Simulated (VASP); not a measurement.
# Pd3Cl (P1) in VASP: single point with r2SCAN

Aim: the single point of Pd3Cl with r2SCAN.

Program: VASP 6.6.1. These are calculated values, not measurements. Logs are shortened: lines on timing, memory, paths and dates and some standing lists are left out, and cuts for length are marked.

### Step 1. The cell of the first run

The typed cell holds 4 atoms: a = 3.979 Å, b = 4.272 Å, c = 5.248 Å, α = 65.30°, β = 69.37°, γ = 90.55°.

### Step 2. Single point, r2SCAN

File POSCAR:

```
Pd3Cl
1.0
   -0.0197000000      3.9782730000      0.0563060000
    4.2715130000     -0.0197000000     -0.0372410000
    2.1637350000      1.9220910000     -4.3778740000
Cl Pd
1 3
Direct
    0.0145230000      0.0230830000      0.9885880000
    0.7416020000      0.2689400000      0.5218400000
    0.2350580000      0.7879430000      0.4821990000
    0.5465800000      0.5129280000      0.9765020000
```

File INCAR.step1:

```
SYSTEM = Pd3Cl
PREC = Accurate
ENCUT = 550
ISMEAR = -1
SIGMA = 0.1
LREAL = .False.
LASPH = .True.
NELM = 120
NBANDS = 26
GGA = PE
ALGO = Normal
EDIFF = 1E-5
LWAVE = .True.
LCHARG = .False.
GGA_COMPAT = .False.
```

File INCAR.step2:

```
SYSTEM = Pd3Cl
PREC = Accurate
ENCUT = 550
EDIFF = 1E-6
ISMEAR = -1
SIGMA = 0.1
LREAL = .False.
LASPH = .True.
NELM = 120
ALGO = Normal
ISIF = 2
LWAVE = .False.
LCHARG = .False.
METAGGA = R2SCAN
LMIXTAU = .True.
NBANDS = 26
ISTART = 1
GGA_COMPAT = .False.
```

File KPOINTS:

```
Automatic mesh
0
Gamma
  5 5 4
  0.5 0.5 0.5
```

Potentials or basis: VASP PAW PBE potentials, release 64 (Cl, Pd).

Launch:

```
cat potpaw_PBE.64/Cl/POTCAR potpaw_PBE.64/Pd/POTCAR > POTCAR
cp INCAR.step1 INCAR
mpirun -np 1 vasp_std > vasp.out
cp INCAR.step2 INCAR
mpirun -np 1 vasp_std > vasp.out
```

OUTCAR:

```text
SYSTEM = Pd3Cl
   PREC = Accurate
   ENCUT = 550
   EDIFF = 1E-6
   ISMEAR = -1
   LREAL = .False.
   LASPH = .True.
   NELM = 120
   ISIF = 2
   METAGGA = R2SCAN
   ISTART = 1

 ion  position               nearest neighbor table
   1  0.015  0.023  0.989-   4 2.81   3 2.82   2 2.83   2 2.88   4 2.89   4 2.93
   2  0.742  0.269  0.522-   1 2.83   3 2.84   4 2.86   3 2.88   1 2.88   3 2.98   4 2.99   4 2.99
                             3 3.00   4 3.24
   3  0.235  0.788  0.482-   1 2.82   4 2.83   2 2.84   2 2.88   2 2.98   4 2.98   2 3.00   4 3.06
                             4 3.21
   4  0.547  0.513  0.977-   1 2.81   3 2.83   2 2.86   1 2.89   1 2.93   3 2.98   2 2.99   2 2.99
                             3 3.06   3 3.21   2 3.24

  LATTYP: Found a triclinic cell.
 ALAT       =     8.0327298474
 B/A-ratio  =     1.1689014384
 C/A-ratio  =     1.0925158543
 COS(alpha) =     0.0042932619
 COS(beta)  =     0.5533930761
 COS(gamma) =     0.8276412095

  Lattice vectors:

 A1 = (  -6.4352480000,  -1.9023910000,   4.4151150000)
 A2 = (  -8.5233260000,  -3.9388730000,   0.0181760000)
 A3 = (  -0.0756570000,   0.1143910000,   8.7748130000)

Analysis of symmetry for initial positions (statically):
=====================================================================
 Subroutine PRICEL returns:
 Original cell was already a primitive cell.

 Routine SETGRP: Setting up the symmetry group for a
 triclinic supercell.

 Subroutine GETGRP returns: Found  1 space group operations
 (whereof  1 operations were pure point group operations)
 out of a pool of  2 trial point group operations.

The static configuration has the point symmetry C_1 .

Analysis of symmetry for dynamics (positions and initial velocities):
=====================================================================
 Subroutine PRICEL returns:
 Original cell was already a primitive cell.

 Routine SETGRP: Setting up the symmetry group for a
 triclinic supercell.

 Subroutine GETGRP returns: Found  1 space group operations
 (whereof  1 operations were pure point group operations)
 out of a pool of  2 trial point group operations.

The dynamic configuration has the point symmetry C_1 .

 Subroutine INISYM returns: Found  1 space group operations
 (whereof  1 operations are pure point group operations),
 and found     1 'primitive' translations

----------------------------------------------------------------------------------------

                                     Primitive cell

  volume of cell :      74.5353

  direct lattice vectors                    reciprocal lattice vectors
    -0.019700000  3.978273000  0.056306000     0.002117449  0.249808717  0.110724221
     4.271513000 -0.019700000 -0.037241000     0.235118189 -0.000477454  0.115995971
     2.163735000  1.922091000 -4.377874000    -0.001972832  0.003216975 -0.227984032

  length of vectors
     3.978720211  4.271720765  5.248043800     0.273255799  0.262175239  0.228015263

  position of ions in fractional coordinates (direct lattice)
     0.014523000  0.023083000  0.988588000
     0.741602000  0.268940000  0.521840000
     0.235058000  0.787943000  0.482199000
     0.546580000  0.512928000  0.976502000

  ion indices of the primitive-cell ions
   primitive index   ion index
                 1           1
                 2           2
                 3           3
                 4           4

----------------------------------------------------------------------------------------

 KPOINTS: Automatic mesh

Automatic generation of k-mesh.
 Grid dimensions read from file:
 generate k-points for:    5    5    4

 Generating k-lattice:

  Cartesian coordinates                     Fractional coordinates (reciprocal lattice)
     0.000423490  0.049961743  0.022144844     0.200000000  0.000000000  0.000000000
     0.047023638 -0.000095491  0.023199194     0.000000000  0.200000000  0.000000000
    -0.000493208  0.000804244 -0.056996008     0.000000000 -0.000000000  0.250000000

  Length of vectors
     0.054651160  0.052435048  0.057003816

  Shift w.r.t. Gamma in fractional coordinates (k-lattice)
     0.500000000  0.500000000  0.500000000

 Subroutine IBZKPT returns following result:
 ===========================================

 Found     50 irreducible k-points:

 Following reciprocal coordinates:
            Coordinates               Weight
  0.100000  0.100000  0.125000      2.000000
  0.300000  0.100000  0.125000      2.000000
  0.500000  0.100000  0.125000      2.000000
 -0.300000  0.100000  0.125000      2.000000
 -0.100000  0.100000  0.125000      2.000000
  0.100000  0.300000  0.125000      2.000000
[... 16 lines left out ...]
  0.500000 -0.100000  0.125000      2.000000
 -0.300000 -0.100000  0.125000      2.000000
 [... further k-points ...]
   k-points           NKPTS =     50   k-points in BZ     NKDIM =     50   number of bands    NBANDS=     26
   number of dos      NEDOS =    301   number of ions     NIONS =      4
   total plane-waves  NPLWV =  43200
   dimension x,y,z NGX =    30 NGY =   36 NGZ =   40
   dimension x,y,z NGXF=    60 NGYF=   72 NGZF=   80
   ions per type =               1   3
   NGX,Y,Z   is equivalent  to a cutoff of  12.54, 14.01, 12.67 a.u.
   NGXF,Y,Z  is equivalent  to a cutoff of  25.07, 28.02, 25.34 a.u.
 SYSTEM =  Pd3Cl
   PREC   = accura    normal or accurate (medium, high low for compatibility)
   ISTART =      1    job   : 0-new  1-cont  2-samecut
   ICHARG =      0    charge: 1-file 2-atom 10-const
   ISPIN  =      1    spin polarized calculation?
   LNONCOLLINEAR =      F non collinear calculations
   LSORBIT =      F    spin-orbit coupling
   LASPH  =      T    aspherical Exc in radial PAW
   ENCUT  =  550.0 eV  40.42 Ry    6.36 a.u.   7.61  8.17 10.04*2*pi/ulx,y,z
   NELM   =    120;   NELMIN=  2; NELMDL=  0     # of ELM steps
   EDIFF  = 0.1E-05   stopping-criterion for ELM
   LREAL  =      F    real-space projection
   EDIFFG = 0.1E-04   stopping-criterion for IOM
   NSW    =      0    number of steps for IOM
   IBRION =     -1    ionic relax: 0-MD 1-quasi-New 2-CG
   NFREE  =      0    steps in history (QN), initial steepest desc. (CG)
   ISIF   =      2    stress and relaxation
   ISYM   =      2    0-nonsym 1-usesym 2-fastsym
   POTIM  = 0.5000    time-step for ionic-motion
   TEBEG  =    0.0;   TEEND  =   0.0 temperature during run
   PSTRESS=    0.0 pullay stress
   NELECT =      37.0000    total number of electrons
   NUPDOWN=      -1.0000    fix difference up-down
   EMIN   =  10.00;   EMAX   =-10.00  energy-range for DOS
   EFERMI =   0.00;   METHOD = LEGACY
   ISMEAR =    -1;   SIGMA  =   0.10  broadening in eV -4-tet -1-fermi 0-gaus
   EFERMI_NEDOS =   21; number of points for ismear=-14 and -15
   IALGO  =     38    algorithm
   IMIX   =      4    mixing-type and parameters
     AMIX     =   0.40;   BMIX     =  1.00
     AMIX_MAG =   1.60;   BMIX_MAG =  1.00
  volume/ion in A,a.u.               =      18.63       125.75
  Fermi-wavevector in a.u.,A,eV,Ry     =   1.296248  2.449553 22.861308  1.680259
  Thomas-Fermi vector in A             =   2.427716
   LORBIT       =      0    0 simple, 1 ext, 2 COOP (PROOUT), +10 PAW based schemes
   METAGGA = R2SCAN    functional components
   LHFCALC =     F    Hartree Fock is set to
   AEXX    =    0.0000 exact exchange contribution
   IVDW    =     0    specifies the selected vdW correction
   LEPSILON=     F    determine dielectric tensor
   LRPA    =     F    only Hartree local field effects (RPA)
 non-spin polarized calculation
  energy-cutoff  :      550.00
  volume of cell :       74.54
 maximum number of plane-waves:      2199
   NGX = 15   NGY = 17   NGZ = 21

 number of electron      36.9999999 magnetization

 Free energy of the ion-electron system (eV)
  ---------------------------------------------------
  ext. energy  EPLUGINS =         0.00000000
  ---------------------------------------------------
  free energy    TOTEN  =       -73.30969274 eV

  energy without entropy =      -73.07910374  energy(sigma->0) =      -73.19439824

 E-fermi :   6.0792     XC(G=0): -11.8936

 val. band max:        6.0773800213   @ k =   0.3000  -0.3000   0.1250
 cond. band min:       6.0822920198   @ k =   0.3000  -0.1000   0.1250
 fundamental gap:      0.0049119985
 Fermi energy:         6.0791696796

 k-point     1 :       0.1000    0.1000    0.1250
  band No.  band energies     occupation
      1     -10.6177      2.00000
      2       0.9302      2.00000
      3       1.0882      2.00000
      4       1.3640      2.00000
      5       2.3891      2.00000
      6       3.0938      2.00000
[... 18 lines left out ...]
     25      14.0811      0.00000
     26      15.8735      0.00000

 k-point     2 :       0.3000    0.1000    0.1250
  band No.  band energies     occupation
      1     -10.5315      2.00000
      2       0.3396      2.00000
      3       1.0135      2.00000
      4       1.1623      2.00000
      5       2.8641      2.00000
      6       3.4530      2.00000
[... 18 lines left out ...]
     25      14.0985      0.00000
     26      14.9908      0.00000

 k-point     3 :       0.5000    0.1000    0.1250
  band No.  band energies     occupation
      1     -10.4721      2.00000
      2       0.0739      2.00000
      3       0.9018      2.00000
      4       1.0729      2.00000
      5       3.0722      2.00000
      6       3.4642      2.00000
[... 18 lines left out ...]
     25      14.8397      0.00000
     26      15.5446      0.00000

 k-point     4 :      -0.3000    0.1000    0.1250
  band No.  band energies     occupation
      1     -10.5233      2.00000
      2       0.4344      2.00000
      3       0.8462      2.00000
      4       1.1736      2.00000
      5       2.9273      2.00000
      6       3.3158      2.00000
[... 18 lines left out ...]
     25      15.0992      0.00000
     26      15.4008      0.00000
[... 496 lines left out ...]
      1     -10.5325      2.00000
      2       0.3271      2.00000
      3       1.0642      2.00000
      4       1.1648      2.00000
      5       2.8047      2.00000
      6       3.5203      2.00000
[... 18 lines left out ...]
     25      14.1274      0.00000
     26      14.7578      0.00000

 k-point    23 :       0.5000   -0.1000    0.1250
  band No.  band energies     occupation
      1     -10.4705      2.00000
      2       0.0806      2.00000
      3       0.8895      2.00000
      4       1.0869      2.00000
      5       3.0654      2.00000
      6       3.5038      2.00000
[... 18 lines left out ...]
     25      14.7887      0.00000
     26      15.2362      0.00000

 k-point    24 :      -0.3000   -0.1000    0.1250
  band No.  band energies     occupation
      1     -10.5117      2.00000
      2       0.4910      2.00000
      3       0.7011      2.00000
      4       1.2229      2.00000
      5       2.9550      2.00000
      6       3.2473      2.00000
[... 18 lines left out ...]
     25      15.2554      0.00000
     26      16.1626      0.00000

 [... further k-points ...]

------------------------ aborting loop because EDIFF is reached ----------------------------------------

  FORCE on cell =-STRESS in cart. coord.  units (eV):
  Direction    XX          YY          ZZ          XY          YZ          ZX
  --------------------------------------------------------------------------------------
  -------------------------------------------------------------------------------------
  Total       -4.5089987     -5.4599671     -4.3985775      0.0939434      0.4474131     -0.1233908
  in kB      -96.9234196   -117.3650117    -94.5498553      2.0193657      9.6173913     -2.6523526
  external PRESSURE =    -102.9460955 kB  Pullay stress =       0.0000000 kB

 VOLUME and BASIS-vectors are now :
 -----------------------------------------------------------------------------
  energy-cutoff  :      550.00
  volume of cell :       74.54
      direct lattice vectors                 reciprocal lattice vectors
    -0.019700000  3.978273000  0.056306000     0.002117449  0.249808717  0.110724221
     4.271513000 -0.019700000 -0.037241000     0.235118189 -0.000477454  0.115995971
     2.163735000  1.922091000 -4.377874000    -0.001972832  0.003216975 -0.227984032

 POSITION                                       TOTAL-FORCE (eV/Angst)
 -----------------------------------------------------------------------------------
      2.23736      1.95748     -4.32796        -0.013330     -0.028317     -0.132201
      2.26329      3.94802     -2.25281        -0.107544     -0.067095      0.098365
      4.40443      1.84643     -2.12712         0.020846      0.157425      0.185194
      4.29310      4.04127     -4.26333         0.100027     -0.062012     -0.151358
 -----------------------------------------------------------------------------------
    total drift:                                0.000109     -0.000020      0.000029

  FREE ENERGIE OF THE ION-ELECTRON SYSTEM (eV)
  ---------------------------------------------------
  free  energy   TOTEN  =       -73.3096927366 eV

  energy  without entropy=      -73.0791037422  energy(sigma->0) =      -73.19439824
```

It took 6.5 min on 1 thread of Intel Xeon 8481C, shared host; peak memory 0.26 GiB.

What came out:

```
Free energy            : -73.3097 eV
Pressure               : -10.3 GPa
Largest force          : 0.244 eV/Å
Band gap on the k mesh : zero (an odd number of electrons rules out a gap without spin polarisation)
```

Forces on the atoms (eV/Å):
```
Cl  -0.013 -0.028 -0.132
Pd  -0.108 -0.067  0.098
Pd   0.021  0.157  0.185
Pd   0.100 -0.062 -0.151
```

Caveat: the cell stands under tension; the PAW data sets were made with another functional, which shifts forces and pressure a little.
